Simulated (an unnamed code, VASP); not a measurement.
# PtSe2: VASP beside the unnamed code

```
Pt Se
1.0
     5.49104    0.00000    0.00000
     0.00000    5.97287    0.00000
     0.00000    0.00000    3.91200
Pt Se
2 4
Direct
  0.50000 0.50000 0.50000
  0.00000 0.00000 0.00000
  0.26676 0.87685 0.50000
  0.76676 0.62315 0.00000
  0.73324 0.12315 0.50000
  0.23324 0.37685 0.00000
```

Alike in both runs: functional PBE; k mesh 8 × 6 × 10; occupations gaussian, width 0.1 eV; no spin polarisation.

The unnamed code relaxed the structure, and its values are those at the end. VASP's run is a single point on that final structure, the one shown.

|  | VASP | unnamed code |
| --- | --- | --- |
| version | VASP 6.6.1 | unnamed code |
| potentials or method | VASP PAW PBE potentials, release 64 (Pt, Se) | scalar-relativistic, plane waves, PAW |
| plane-wave cutoff (eV) | 520 | 420 |
| valence electrons in the cell | 44 | 100 |

```tsv
	VASP	unnamed code	unnamed code less VASP
gap on the k mesh at the Fermi level (eV)	none	none	-
pressure (GPa)	0.0	0.0	+0.04
rms of the force components (eV/Å)	0.003	0.002	-0.0012
```

A gap of «none» marks a metal or a gap that the smearing closes. VASP's potentials hold 44 valence electrons a cell and the unnamed code's 100, so a difference there can come from the potentials and not from the codes.

Spin-orbit coupling is off throughout.

How long it took:

- unnamed code: 112 s of wall time on 1 thread (processor not recorded), started by `dft run input.yaml --threads 1 --pin off --max-ram 2560MiB --backend cpu --events-out ev --progress --plain --runs-dir out`.

Each time is that of a single run on a host shared with other jobs, which can slow it. The unnamed code's time covers its whole relaxation, of 5 steps. The unnamed code was a development build. These times show the scale of the cost.
